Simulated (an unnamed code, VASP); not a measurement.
Two plane-wave programs on Na2Al2O

The input INCAR:

```
SYSTEM = Na2Al2O
PREC     = Accurate       ! precision mode
ENCUT    = 1130           ! plane-wave cutoff, eV
EDIFF    = 1E-7           ! SCF threshold, eV
ISMEAR   = 0              ! smearing method
SIGMA    = 0.1            ! smearing width, eV
LREAL    = .False.        ! projectors in reciprocal space
LASPH    = .True.         ! aspherical terms in the spheres
NELM     = 120            ! most SCF steps
ALGO     = Normal         ! electronic algorithm
ISIF     = 3              ! what is computed and relaxed
LWAVE    = .False.        ! write WAVECAR
LCHARG   = .False.        ! write CHGCAR
GGA      = PE             ! functional
IBRION   = 2              ! ionic algorithm
NSW      = 90             ! ionic steps
EDIFFG   = -0.04          ! ionic threshold
GGA_COMPAT= .False.      
NELMIN   = 4
```

KPOINTS

```
Automatic mesh
0
Gamma
  6 6 4
  0 0 0
```

Contents of POSCAR:

```
Na2Al2O
1.0
    4.0014590700      0.0000000000      0.0000000000
   -2.0007295400      3.4653652100      0.0000000000
    0.0000000000      0.0000000000      6.3132647900
Na Al O
2 2 1
Direct
    0.6666666700      0.3333333300      0.3564681700
    0.3333333300      0.6666666700      0.6435318300
    0.6666666700      0.3333333300      0.7393728500
    0.3333333300      0.6666666700      0.2606271500
    0.0000000000      0.0000000000      0.0000000000
```

Input for the unnamed code:

```yaml
crystal:
  lattice:
    - [4.00145907, 0.0, 0.0]
    - [-2.00072954, 3.46536521, 0.0]
    - [0.0, 0.0, 6.31326479]
  atoms:
    - { symbol: Na, position: [0.66666667, 0.33333333, 0.35646817] }
    - { symbol: Na, position: [0.33333333, 0.66666667, 0.64353183] }
    - { symbol: Al, position: [0.66666667, 0.33333333, 0.73937285] }
    - { symbol: Al, position: [0.33333333, 0.66666667, 0.26062715] }
    - { symbol: O, position: [0.0, 0.0, 0.0] }
basis:
  ecutwfc: 420
kpoints:
  mp_grid: { grid: [6, 6, 4] }
hamiltonian:
  xc: pbe
scf:
  occupations: { method: gaussian, width: 0.1 }
  lower_state_search: "off"
output:
  forces: true
  stress: true
  eigenvalues: true
relax:
  adjacent_minimum: "off"
  f_tol: 0.04
  max_steps: 70
  cell: { stress_tol: 0.4 }
```

Change from the starting cell: species swapped into the TbAl2Ge2 type (P-3m1, No. 164).

Alike in both runs: task relaxation of cell and atoms; functional PBE; k mesh 6 × 6 × 4; occupations gaussian, width 0.1 eV; no spin polarisation.

```csv
,VASP,unnamed code
version,VASP 6.6.1,unnamed code
potentials or method,"VASP PAW PBE potentials, release 64 (Na_sv, Al, O)","scalar-relativistic, plane waves, PAW"
plane-wave cutoff (eV),1130,420
valence electrons in the cell,30,30
```

The unnamed code gave:

| Item | Value |
| --- | --- |
| gap on the k mesh at the Fermi level, each at its own relaxed structure (eV) | none |
| relaxed volume (Å³/atom) | 18.02 |
| relaxed length of the cell vector where the two differ most in proportion (Å) | 11.464 |

Task: Estimate VASP's values.

Result: gap on the k mesh at the Fermi level, each at its own relaxed structure (eV): none; relaxed volume (Å³/atom): 16.56; relaxed length of the cell vector where the two differ most in proportion (Å): 9.871.

A gap of «none» marks a metal or a gap that the smearing closes. One of these differences is far larger than is usual between the two programs; its cause wasn't traced.

Time and hardware:

- unnamed code: 96 s of wall time on 1 thread of an Arm Neoverse V1, started by `dft run input.yaml --threads 1 --pin off --max-ram 2560MiB --backend cpu --events-out ev --progress --plain --runs-dir out`.

Each time is that of a single run on a shared host, so it is rough. The unnamed code's time covers its whole relaxation, of 35 steps. The unnamed code was a development build.
